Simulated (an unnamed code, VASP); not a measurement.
HfO3 in VASP and in the unnamed code

```
Hf O
1.0
     4.02571    0.00000    0.02570
     0.00000    3.21026    0.00000
    -0.90059    0.00000    7.37601
Hf O
2 6
Cartesian
  0.5483 2.4077 4.8438
  2.5769 0.8026 2.5579
  3.3275 2.4077 1.3873
  -0.2023 0.8026 6.0144
  0.5586 0.8026 3.3650
  2.5665 2.4077 4.0367
  1.2837 0.8026 6.0276
  1.8414 2.4077 1.3741
```

Alike in both runs: task single point; functional PBEsol; k mesh 6 × 8 × 4; occupations gaussian, width 0.02 eV; no spin polarisation.

```csv
,VASP,unnamed code
version,VASP 6.6.1,unnamed code
potentials or method,"VASP PAW PBE potentials, release 64 (Hf_pv, O)","scalar-relativistic, plane waves, PAW"
plane-wave cutoff (eV),520,420
valence electrons in the cell,56,88
```

VASP gave:

```
gap on the k mesh at the Fermi level (eV)                     : 3.39
least direct gap on the mesh (eV)                             : 3.67
pressure (GPa)                                                : -1.9
traceless stress, the component that is largest in VASP (GPa) : 1.26
rms of the force components (eV/Å)                            : 0.096
```

Question: Which values does the unnamed code return?

Answer: gap on the k mesh at the Fermi level (eV): 3.42; least direct gap on the mesh (eV): 3.69; pressure (GPa): 0.0; traceless stress, the component that is largest in VASP (GPa): -0.03; rms of the force components (eV/Å): 0.001.

VASP's potentials were made for PBE, not for PBEsol. Atom by atom the forces differ by 0.097 eV/Å (rms over components). VASP's potentials hold 56 valence electrons a cell and the unnamed code's 88, so a difference there can come from the potentials and not from the codes.

Spin-orbit coupling is off throughout.

How long it took:

|  | VASP | unnamed code |
| --- | --- | --- |
| wall time | not given | 46 s |
| run on | 1 core | 2 threads |
| processor | Intel Xeon Platinum 8259CL (Skylake/Cascade Lake) | AMD EPYC 7R43 (Zen 3) |
| launch command | `mpirun -np 1 vasp_std > vasp.out` | `dft run input.yaml --threads 2 --pin off --max-ram 5120MiB --backend cpu --events-out ev --progress --plain --runs-dir out` |

Each time is that of a single run on a host shared with other jobs, which can slow it. A time includes anything else that the run computed. The unnamed code was a development build.
